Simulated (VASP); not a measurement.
A run of VASP 6.6.1:

INCAR

```
SYSTEM = HfPtSe2S2
PREC = Accurate
ENCUT = 400
EDIFF = 1E-6
ISMEAR = 0
SIGMA = 0.04
LREAL = .False.
LASPH = .True.
NELM = 120
ALGO = Normal
ISIF = 2
LWAVE = .False.
LCHARG = .True.
LDIPOL = .True.
IDIPOL = 3
DIPOL = 0.5 0.5 0.503
GGA = PE
LELF = .True.
LVHAR = .True.
LVACPOTAV = .True.
NBANDS = 31
GGA_COMPAT = .False.
NELMDL = -8
```

KPOINTS

```
Automatic mesh
0
Gamma
  12 12 1
  0 0 0
```

File POSCAR:

```
HfPtSe2S2
1.0
    3.7001365492      0.0000000000      0.0000000000
   -1.8500682746      3.2044122491      0.0000000000
    0.0000000000      0.0000000000     24.1000000000
S Hf Se Pt
2 1 2 1
Direct
    0.3333333333      0.6666666667      0.3013577987
    0.6666666667      0.3333333333      0.4195699746
    0.0000000000      0.0000000000      0.3604555456
    0.0000000000      0.0000000000      0.5895460403
    0.3333333333      0.6666666667      0.7003249390
    0.6666666667      0.3333333333      0.6449282744
```

Potentials or basis: VASP PAW PBE potentials, release 64 (S, Hf_pv, Se, Pt).

Run with:

```console
$ cat potpaw_PBE.64/S/POTCAR potpaw_PBE.64/Hf_pv/POTCAR potpaw_PBE.64/Se/POTCAR potpaw_PBE.64/Pt/POTCAR > POTCAR
$ mpirun -np 1 vasp_std > vasp.out
```

Hardware: 1 thread of Intel(R) Xeon(R) Processor (Emerald Rapids), with other jobs on the host.

Q: How long does it take, and how much memory?

A: Run time: 3.9 min on 1 thread of Intel(R) Xeon(R) Processor (Emerald Rapids) (shared host), peak memory 0.37 GiB. Counts: scf iterations 30, k points 19.
